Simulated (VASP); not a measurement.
The system is KNaHCl.

```
K Na H Cl
1.0
     4.55508    0.00000    0.00000
    -2.27754    3.94482    0.00000
     0.00000    0.00000    5.48457
K Na H Cl
1 1 1 1
Direct
  0.33333 0.66667 0.00000
  0.00000 0.00000 0.55060
  0.00000 0.00000 0.88300
  0.66667 0.33333 0.44630
```

The cell was generated, and may not be a known phase.

- Program: VASP 6.6.1
- Task: relaxation of cell and atoms
- Functional: PBE
- Potentials or basis: VASP PAW PBE potentials, release 64 (K_sv, Na_pv, H, Cl)
- Cutoff: 500 eV
- k mesh: 4 × 4 × 3
- Occupations: gaussian, width 0.15 eV
- Spin: no spin polarisation

At the start: pressure 1.6 GPa; volume 24.64 Å³/atom.

Q: Where does the relaxation end?

A: Over 21 steps the energy falls by 84.0 meV/atom and the volume is 26.47 Å³/atom (+7.4 %); space group P3m1 (No. 156, to 0.1 Å) before and after.

The path:
```
step  energy change (eV)  largest force (eV/Å)  pressure (GPa)  volume (Å³)
   1              0.0000                1.2194            1.56        98.55
   2             -0.1408                0.4873            0.59       101.98
   3             -0.1803                0.2343           -0.32       107.42
   4             -0.1836                0.2438           -0.20       106.45
   5             -0.1840                0.2481           -0.13       105.97
   6             -0.1897                0.2407           -0.09       105.66
   7             -0.2055                0.2167            0.05       104.72
   8             -0.2298                0.1755            0.31       102.84
   9             -0.2355                0.3584            0.89        99.06
  10             -0.2418                0.2549            0.61       100.80
  11             -0.2491                0.2621            0.51       101.35
  12             -0.2654                0.2804            0.22       103.00
  13             -0.2680                0.3008           -0.25       106.32
  14             -0.2722                0.2934           -0.06       104.83
  15             -0.2852                0.2613           -0.07       105.17
  16             -0.3136                0.1881           -0.10       106.14
  17             -0.2984                0.3087           -0.11       107.78
  18             -0.3204                0.1976           -0.11       106.74
  19             -0.3304                0.1232           -0.02       105.98
  20             -0.3337                0.0838            0.10       105.21
  21             -0.3361                0.0285            0.02       105.88
```

Final structure:
```cif
data_structure
_symmetry_space_group_name_H-M 'P 1'
_symmetry_Int_Tables_number 1
_cell_length_a 4.2668
_cell_length_b 4.2668
_cell_length_c 6.7157
_cell_angle_alpha 90.000
_cell_angle_beta 90.000
_cell_angle_gamma 120.000
_cell_volume 105.88
loop_
_atom_site_label
_atom_site_type_symbol
_atom_site_fract_x
_atom_site_fract_y
_atom_site_fract_z
_atom_site_occupancy
K1 K 0.33333 0.66667 0.05339 1
Na1 Na 0.00000 0.00000 0.56561 1
H1 H 0.00000 0.00000 0.88240 1
Cl1 Cl 0.66667 0.33333 0.37850 1
```

Caveat: a cell axis changed by over 15 % at a fixed basis, so the end point is rough.

The PBE cell relaxation behind this (4 atoms in its input) took 5 min on one MPI rank of Intel Xeon 8481C. Command: `mpirun -np 1 vasp_std > vasp.out`. The host was shared with other jobs.
